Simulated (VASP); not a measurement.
# ZnO (P6_3mc) in VASP: notebook

ZnO is run at these levels: r2SCAN; tasks: single point.

Program: VASP 6.6.1. These are calculated values, not measurements. Logs are shortened: lines on timing, memory, paths and dates and some standing lists are left out, and cuts for length are marked.

## (1) The cell of the first run

Symmetry: P6_3mc, No. 186, hexagonal system. The conventional cell has a = 3.169 Å, b = 3.169 Å, c = 5.105 Å, α = 90.00°, β = 90.00°, γ = 120.00°. Zn (site symmetry 3m) has 4 O at 1.93 to 1.94 Å within 2.6 Å. Within 2.6 Å of O (site symmetry 3m) lie 4 Zn at 1.93 to 1.94 Å.

## (2) Single point, r2SCAN (11.10 Å³/atom)

POSCAR

```
ZnO
1.0
    3.1691616408      0.0000000000      0.0000000000
   -1.5845808204      2.7445744897      0.0000000000
    0.0000000000      0.0000000000      5.1049748483
Zn O
2 2
Direct
    0.3333333333      0.6666666667      0.4996911395
    0.6666666667      0.3333333333     -0.0003088605
    0.6666666667      0.3333333333      0.3793188605
    0.3333333333      0.6666666667      0.8793188605
```

INCAR.step1

```
PREC     = Accurate       # precision mode
ENCUT    = 1480           # plane-wave cutoff, eV
ISMEAR   = 0              # smearing method
SIGMA    = 0.02           # smearing width, eV
LREAL    = F              # projectors in reciprocal space
LASPH    = T              # aspherical terms in the spheres
NELM     = 120            # most SCF steps
NBANDS   = 26             # bands
GGA      = PE             # functional
ALGO     = Normal         # electronic algorithm
EDIFF    = 1E-5           # SCF threshold, eV
LWAVE    = T              # write WAVECAR
LCHARG   = F              # write CHGCAR
GGA_COMPAT= F
```

INCAR.step2

```
PREC     = Accurate       # precision mode
ENCUT    = 1480           # plane-wave cutoff, eV
EDIFF    = 1E-6           # SCF threshold, eV
ISMEAR   = 0              # smearing method
SIGMA    = 0.02           # smearing width, eV
LREAL    = F              # projectors in reciprocal space
LASPH    = T              # aspherical terms in the spheres
NELM     = 120            # most SCF steps
ALGO     = Normal         # electronic algorithm
ISIF     = 2              # what is computed and relaxed
LWAVE    = F              # write WAVECAR
LCHARG   = T              # write CHGCAR
METAGGA  = R2SCAN         # meta-GGA
LMIXTAU  = T            
LELF     = T              # ELF
LVHAR    = T            
NBANDS   = 26             # bands
ISTART   = 1            
GGA_COMPAT= F
```

KPOINTS

```
regular mesh
0
Gamma
  9 9 6
```

Potentials or basis: VASP PAW PBE potentials, release 64 (Zn, O_h).

Started as:

```console
$ cat potpaw_PBE.64/Zn/POTCAR potpaw_PBE.64/O_h/POTCAR > POTCAR
$ cp INCAR.step1 INCAR
$ mpirun -np 1 vasp_std > vasp.out
$ cp INCAR.step2 INCAR
$ mpirun -np 1 vasp_std > vasp.out
```

OUTCAR:

```text
PREC = Accurate
   ENCUT = 1480
   EDIFF = 1E-6
   ISMEAR = 0
   LREAL = F
   LASPH = T
   NELM = 120
   ISIF = 2
   METAGGA = R2SCAN
   ISTART = 1

 ion  position               nearest neighbor table
   1  0.333  0.667  0.500-   3 1.93   3 1.93   3 1.93   4 1.94
   2  0.667  0.333  1.000-   4 1.93   4 1.93   4 1.93   3 1.94
   3  0.667  0.333  0.379-   1 1.93   1 1.93   1 1.93   2 1.94
   4  0.333  0.667  0.879-   2 1.93   2 1.93   2 1.93   1 1.94

  LATTYP: Found a hexagonal cell.
 ALAT       =     3.1691616408
 C/A-ratio  =     1.6108281706

  Lattice vectors:

 A1 = (   3.1691616408,   0.0000000000,   0.0000000000)
 A2 = (  -1.5845808204,   2.7445744897,   0.0000000000)
 A3 = (   0.0000000000,   0.0000000000,   5.1049748483)

Analysis of symmetry for initial positions (statically):
=====================================================================
 Subroutine PRICEL returns:
 Original cell was already a primitive cell.

 Routine SETGRP: Setting up the symmetry group for a
 hexagonal supercell.

 Subroutine GETGRP returns: Found 12 space group operations
 (whereof  6 operations were pure point group operations)
 out of a pool of 24 trial point group operations.

The static configuration has the point symmetry C_3v.
 The point group associated with its full space group is C_6v.

Analysis of symmetry for dynamics (positions and initial velocities):
=====================================================================
 Subroutine PRICEL returns:
 Original cell was already a primitive cell.

 Routine SETGRP: Setting up the symmetry group for a
 hexagonal supercell.

 Subroutine GETGRP returns: Found 12 space group operations
 (whereof  6 operations were pure point group operations)
 out of a pool of 24 trial point group operations.

The dynamic configuration has the point symmetry C_3v.
 The point group associated with its full space group is C_6v.

 Subroutine INISYM returns: Found 12 space group operations
 (whereof  6 operations are pure point group operations),
 and found     1 'primitive' translations

----------------------------------------------------------------------------------------

                                     Primitive cell

  volume of cell :      44.4031

  direct lattice vectors                    reciprocal lattice vectors
     3.169161641  0.000000000  0.000000000     0.315540863  0.182177602  0.000000000
    -1.584580820  2.744574490  0.000000000     0.000000000  0.364355205  0.000000000
     0.000000000  0.000000000  5.104974848     0.000000000  0.000000000  0.195887351

  length of vectors
     3.169161641  3.169161641  5.104974848     0.364355205  0.364355205  0.195887351

  position of ions in fractional coordinates (direct lattice)
     0.333333333  0.666666667  0.499691140
     0.666666667  0.333333333  0.999691140
     0.666666667  0.333333333  0.379318860
     0.333333333  0.666666667  0.879318860

  ion indices of the primitive-cell ions
   primitive index   ion index
                 1           1
                 2           2
                 3           3
                 4           4

----------------------------------------------------------------------------------------

 KPOINTS: regular mesh

Automatic generation of k-mesh.
 Grid dimensions read from file:
 generate k-points for:    9    9    6

 Generating k-lattice:

  Cartesian coordinates                     Fractional coordinates (reciprocal lattice)
     0.035060096  0.020241956  0.000000000     0.111111111  0.000000000  0.000000000
     0.000000000  0.040483912  0.000000000     0.000000000  0.111111111  0.000000000
     0.000000000  0.000000000  0.032647892     0.000000000  0.000000000  0.166666667

  Length of vectors
     0.040483912  0.040483912  0.032647892

  Shift w.r.t. Gamma in fractional coordinates (k-lattice)
     0.000000000  0.000000000  0.000000000

 Subroutine IBZKPT returns following result:
 ===========================================

 Found     48 irreducible k-points:

 Following reciprocal coordinates:
            Coordinates               Weight
  0.000000  0.000000  0.000000      1.000000
  0.111111 -0.000000  0.000000      6.000000
  0.222222  0.000000  0.000000      6.000000
  0.333333  0.000000  0.000000      6.000000
  0.444444  0.000000  0.000000      6.000000
  0.111111  0.111111  0.000000      6.000000
[... 16 lines left out ...]
  0.333333  0.222222  0.166667     24.000000
  0.333333  0.333333  0.166667      4.000000
 [... further k-points ...]
   k-points           NKPTS =     48   k-points in BZ     NKDIM =     48   number of bands    NBANDS=     26
   number of dos      NEDOS =    301   number of ions     NIONS =      4
   total plane-waves  NPLWV = 102400
   dimension x,y,z NGX =    40 NGY =   40 NGZ =   64
   dimension x,y,z NGXF=    80 NGYF=   80 NGZF=  128
   ions per type =               2   2
   NGX,Y,Z   is equivalent  to a cutoff of  20.98, 20.98, 20.84 a.u.
   NGXF,Y,Z  is equivalent  to a cutoff of  41.97, 41.97, 41.68 a.u.
 SYSTEM =  unknown system
   PREC   = accura    normal or accurate (medium, high low for compatibility)
   ISTART =      1    job   : 0-new  1-cont  2-samecut
   ICHARG =      0    charge: 1-file 2-atom 10-const
   ISPIN  =      1    spin polarized calculation?
   LNONCOLLINEAR =      F non collinear calculations
   LSORBIT =      F    spin-orbit coupling
   LASPH  =      T    aspherical Exc in radial PAW
   ENCUT  = 1480.0 eV 108.78 Ry   10.43 a.u.   9.94  9.94 16.01*2*pi/ulx,y,z
   NELM   =    120;   NELMIN=  2; NELMDL=  0     # of ELM steps
   EDIFF  = 0.1E-05   stopping-criterion for ELM
   LREAL  =      F    real-space projection
   EDIFFG = 0.1E-04   stopping-criterion for IOM
   NSW    =      0    number of steps for IOM
   IBRION =     -1    ionic relax: 0-MD 1-quasi-New 2-CG
   NFREE  =      0    steps in history (QN), initial steepest desc. (CG)
   ISIF   =      2    stress and relaxation
   ISYM   =      2    0-nonsym 1-usesym 2-fastsym
   POTIM  = 0.5000    time-step for ionic-motion
   TEBEG  =    0.0;   TEEND  =   0.0 temperature during run
   PSTRESS=    0.0 pullay stress
   NELECT =      36.0000    total number of electrons
   NUPDOWN=      -1.0000    fix difference up-down
   EMIN   =  10.00;   EMAX   =-10.00  energy-range for DOS
   EFERMI =   0.00;   METHOD = LEGACY
   ISMEAR =     0;   SIGMA  =   0.02  broadening in eV -4-tet -1-fermi 0-gaus
   EFERMI_NEDOS =   21; number of points for ismear=-14 and -15
   IALGO  =     38    algorithm
   IMIX   =      4    mixing-type and parameters
     AMIX     =   0.40;   BMIX     =  1.00
     AMIX_MAG =   1.60;   BMIX_MAG =  1.00
  volume/ion in A,a.u.               =      11.10        74.91
  Fermi-wavevector in a.u.,A,eV,Ry     =   1.526528  2.884719 31.705472  2.330286
  Thomas-Fermi vector in A             =   2.634549
   LORBIT       =      0    0 simple, 1 ext, 2 COOP (PROOUT), +10 PAW based schemes
   METAGGA = R2SCAN    functional components
   LHFCALC =     F    Hartree Fock is set to
   AEXX    =    0.0000 exact exchange contribution
   IVDW    =     0    specifies the selected vdW correction
   LEPSILON=     F    determine dielectric tensor
   LRPA    =     F    only Hartree local field effects (RPA)
 non-spin polarized calculation
 Gauss-broadening in eV      SIGMA  =   0.02
  energy-cutoff  :     1480.00
  volume of cell :       44.40
 maximum number of plane-waves:      5756
 NGX is ok and might be reduce to    40

 number of electron      36.0000001 magnetization

 Free energy of the ion-electron system (eV)
  ---------------------------------------------------
  ext. energy  EPLUGINS =         0.00000000
  ---------------------------------------------------
  free energy    TOTEN  =       -36.23775578 eV

  energy without entropy =      -36.23775578  energy(sigma->0) =      -36.23775578

 E-fermi :   1.9502     XC(G=0): -12.0767

 val. band max:        1.8580901604   @ k =   0.0000   0.0000   0.0000
 cond. band min:       3.1893022578   @ k =   0.0000   0.0000   0.0000
 fundamental gap:      1.3312120974
 Fermi energy:         1.9501999887

 k-point     1 :       0.0000    0.0000    0.0000
  band No.  band energies     occupation
      1     -17.8292      2.00000
      2     -17.0373      2.00000
      3      -4.4192      2.00000
      4      -4.3426      2.00000
      5      -4.3426      2.00000
      6      -4.2766      2.00000
[... 18 lines left out ...]
     25      17.4215      0.00000
     26      17.4215      0.00000

 k-point     2 :       0.1111   -0.0000    0.0000
  band No.  band energies     occupation
      1     -17.7552      2.00000
      2     -17.0044      2.00000
      3      -4.4405      2.00000
      4      -4.3043      2.00000
      5      -4.2973      2.00000
      6      -4.2315      2.00000
[... 18 lines left out ...]
     25      17.4101      0.00000
     26      17.5976      0.00000

 k-point     3 :       0.2222    0.0000    0.0000
  band No.  band energies     occupation
      1     -17.5577      2.00000
      2     -16.9256      2.00000
      3      -4.6166      2.00000
      4      -4.2481      2.00000
      5      -4.1893      2.00000
      6      -4.0953      2.00000
[... 18 lines left out ...]
     25      16.4429      0.00000
     26      17.5046      0.00000

 k-point     4 :       0.3333    0.0000    0.0000
  band No.  band energies     occupation
      1     -17.3068      2.00000
      2     -16.8523      2.00000
      3      -4.7203      2.00000
      4      -4.3221      2.00000
      5      -4.0868      2.00000
      6      -3.8959      2.00000
[... 18 lines left out ...]
     25      16.4878      0.00000
     26      17.3726      0.00000

 k-point     5 :       0.4444    0.0000    0.0000
  band No.  band energies     occupation
      1     -17.1094      2.00000
      2     -16.8316      2.00000
      3      -4.6671      2.00000
      4      -4.4298      2.00000
      5      -4.0358      2.00000
      6      -3.7114      2.00000
[... 18 lines left out ...]
     25      16.2172      0.00000
     26      17.5941      0.00000

 k-point     6 :       0.1111    0.1111    0.0000
  band No.  band energies     occupation
      1     -17.6193      2.00000
      2     -16.9486      2.00000
      3      -4.5287      2.00000
      4      -4.3318      2.00000
      5      -4.1655      2.00000
      6      -4.1450      2.00000
[... 427 lines left out ...]
 k-point    21 :       0.4444    0.1111    0.1667
  band No.  band energies     occupation
      1     -17.0329      2.00000
      2     -16.8464      2.00000
      3      -4.6197      2.00000
      4      -4.4497      2.00000
      5      -4.0371      2.00000
      6      -3.7536      2.00000
[... 18 lines left out ...]
     25      15.7239      0.00000
     26      17.2783      0.00000

 k-point    22 :       0.2222    0.2222    0.1667
  band No.  band energies     occupation
      1     -17.1598      2.00000
      2     -16.8527      2.00000
      3      -4.5373      2.00000
      4      -4.4398      2.00000
      5      -4.0084      2.00000
      6      -3.9601      2.00000
[... 18 lines left out ...]
     25      14.8142      0.00000
     26      18.3027      0.00000

 k-point    23 :       0.3333    0.2222    0.1667
  band No.  band energies     occupation
      1     -16.9980      2.00000
      2     -16.8467      2.00000
      3      -4.4589      2.00000
      4      -4.2548      2.00000
      5      -4.0436      2.00000
      6      -3.8479      2.00000
[... 18 lines left out ...]
     25      15.6202      0.00000
     26      17.4720      0.00000

 k-point    24 :       0.3333    0.3333    0.1667
  band No.  band energies     occupation
      1     -16.8937      2.00000
      2     -16.8937      2.00000
      3      -4.3683      2.00000
      4      -4.0786      2.00000
      5      -4.0786      2.00000
      6      -3.7676      2.00000
[... 18 lines left out ...]
     25      16.2150      0.00000
     26      17.8366      0.00000

 [... further k-points ...]

------------------------ aborting loop because EDIFF is reached ----------------------------------------

  FORCE on cell =-STRESS in cart. coord.  units (eV):
  Direction    XX          YY          ZZ          XY          YZ          ZX
  --------------------------------------------------------------------------------------
  -------------------------------------------------------------------------------------
  Total        3.3274850      3.3274850      3.2966411      0.0000000      0.0000000      0.0000000
  in kB      120.0642365    120.0642365    118.9513092      0.0000000      0.0000000      0.0000000
  external PRESSURE =     119.6932607 kB  Pullay stress =       0.0000000 kB

 VOLUME and BASIS-vectors are now :
 -----------------------------------------------------------------------------
  energy-cutoff  :     1480.00
  volume of cell :       44.40
      direct lattice vectors                 reciprocal lattice vectors
     3.169161641  0.000000000  0.000000000     0.315540863  0.182177602  0.000000000
    -1.584580820  2.744574490  0.000000000     0.000000000  0.364355205  0.000000000
     0.000000000  0.000000000  5.104974848     0.000000000  0.000000000  0.195887351

 POSITION                                       TOTAL-FORCE (eV/Angst)
 -----------------------------------------------------------------------------------
     -0.00000      1.82972      2.55091         0.000000     -0.000000      0.003567
      1.58458      0.91486      5.10340         0.000000      0.000000      0.003567
      1.58458      0.91486      1.93641        -0.000000      0.000000     -0.003567
     -0.00000      1.82972      4.48890         0.000000     -0.000000     -0.003567
 -----------------------------------------------------------------------------------
    total drift:                                0.000000     -0.000000      0.002583

  FREE ENERGIE OF THE ION-ELECTRON SYSTEM (eV)
  ---------------------------------------------------
  free  energy   TOTEN  =       -36.2377557781 eV

  energy  without entropy=      -36.2377557781  energy(sigma->0) =      -36.23775578
```

It took 17 min on 1 thread of Intel Xeon Platinum 8259CL at 2.50GHz (Skylake/Cascade Lake), shared host; peak memory 0.49 GiB.

Results:

```
Free energy            : -36.2378 eV
Pressure               : 12.0 GPa
Largest force          : 0.004 eV/Å
Band gap on the k mesh : 1.33 eV
```

Forces on the atoms (eV/Å):
```
Zn   0.000  0.000  0.004
Zn   0.000  0.000  0.004
O    0.000  0.000 -0.004
O    0.000  0.000 -0.004
```

Caveat: the cell stands under pressure; the PAW data sets were made with another functional, which shifts forces and pressure a little.

(Part 1 of 2 ends here.)
